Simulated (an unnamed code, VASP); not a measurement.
# EuRu3 in VASP and in the unnamed code

```
Eu Ru
1.0
     4.08455    0.00000    0.00000
     0.00000    4.08455    0.00000
     0.00000    0.00000    4.08455
Eu Ru
1 3
Direct
  0.00000 0.00000 0.00000
  0.00000 0.50000 0.50000
  0.50000 0.50000 0.00000
  0.50000 0.00000 0.50000
```

Alike in both runs: task single point; functional PBE; k mesh 8 × 8 × 8; occupations gaussian, width 0.05 eV; collinear spin; Hubbard terms Eu f U = 6.0 eV.

|  | VASP | unnamed code |
| --- | --- | --- |
| version | VASP 6.6.1 | unnamed code |
| potentials or method | VASP PAW PBE potentials, release 64 (Eu, Ru_pv) | scalar-relativistic, plane waves, PAW |
| plane-wave cutoff (eV) | 690 | 420 |
| valence electrons in the cell | 59 | 65 |

|  | VASP | unnamed code | unnamed code less VASP |
| --- | --- | --- | --- |
| gap on the k mesh at the Fermi level (eV) | none | none | - |
| pressure (GPa) | -0.2 | 0.3 | +0.43 |
| net moment per atom (μB) | 1.22 | 1.21 | -0.010 |
| size of the moment on the site where the two differ most (μB) | 6.45 | 6.59 | +0.139 |

Site moments also hang on the region over which each program counts them. The programs project onto different local orbitals, so the same U acts differently, and such runs can settle in different states. A gap of «none» marks a metal or a gap that the smearing closes. VASP's potentials hold 59 valence electrons a cell and the unnamed code's 65, so a difference there can come from the potentials and not from the codes. The unnamed code's warnings: filled band counts differ across k points.

Spin-orbit coupling is off throughout.

How long it took:

|  | VASP | unnamed code |
| --- | --- | --- |
| wall time | not given | 16 s |
| run on | 4 cores (one MPI rank each) | 2 threads |
| processor | Intel Xeon Platinum 8488C (Sapphire Rapids) | Arm Neoverse V1 |
| launch command | `mpirun -np 4 vasp_std > vasp.out` | `dft run input.yaml --threads 2 --pin off --max-ram 2662MiB --backend cpu --events-out ev --progress --plain --runs-dir out` |

Each run was timed once on a shared host, so it is rough. A time includes anything else that the run computed. The unnamed code was a development build. These times show the scale of the cost.
